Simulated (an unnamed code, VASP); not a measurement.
## Y2HfF in VASP and in the unnamed code

```
CELL_PARAMETERS angstrom
4.73350 0.00000 0.00000
0.00000 4.73350 0.00000
0.00000 0.00000 8.64463
ATOMIC_POSITIONS crystal
Y 0.00000 0.50000 0.67042
Y 0.50000 0.00000 0.32958
Y 0.50000 0.50000 0.00000
Y 0.00000 0.00000 0.00000
Hf 0.50000 0.00000 0.71822
Hf 0.00000 0.50000 0.28178
F 0.00000 0.50000 0.00769
F 0.50000 0.00000 0.99231
```

Change from the starting cell: species swapped into the CsAgCl2 type (P4/nmm, No. 129).

Alike in both runs: functional PBE; k mesh 8 × 8 × 6; occupations gaussian, width 0.1 eV; no spin polarisation.

The unnamed code relaxed the structure, and its values are those at the end. VASP's run is a single point on that final structure, the one shown.

|  | VASP | unnamed code |
| --- | --- | --- |
| version | VASP 6.6.1 | unnamed code |
| potentials or method | VASP PAW PBE potentials, release 64 (Y_sv, Hf_pv, F) | scalar-relativistic, plane waves, PAW |
| plane-wave cutoff (eV) | 520 | 420 |
| valence electrons in the cell | 78 | 110 |

```tsv
	VASP	unnamed code	unnamed code less VASP
gap on the k mesh at the Fermi level (eV)	none	none	-
pressure (GPa)	-0.2	0.0	+0.21
rms of the force components (eV/Å)	0.020	0.000	-0.0195
```

A gap of «none» marks a metal or a gap that the smearing closes. VASP's potentials hold 78 valence electrons a cell and the unnamed code's 110, so a difference there can come from the potentials and not from the codes.

Neither program's run includes spin-orbit coupling.

Time and hardware:

- unnamed code: 223 s of wall time on 1 thread of an AMD EPYC 9R45 (Zen 5), started by `dft run input.yaml --threads 1 --pin off --max-ram 2560MiB --backend cpu --events-out ev --progress --plain --runs-dir out`.

Each time is that of a single run on a shared host, so it is rough. The unnamed code's time covers its whole relaxation, of 14 steps. The unnamed code was a development build. These times show the scale of the cost.
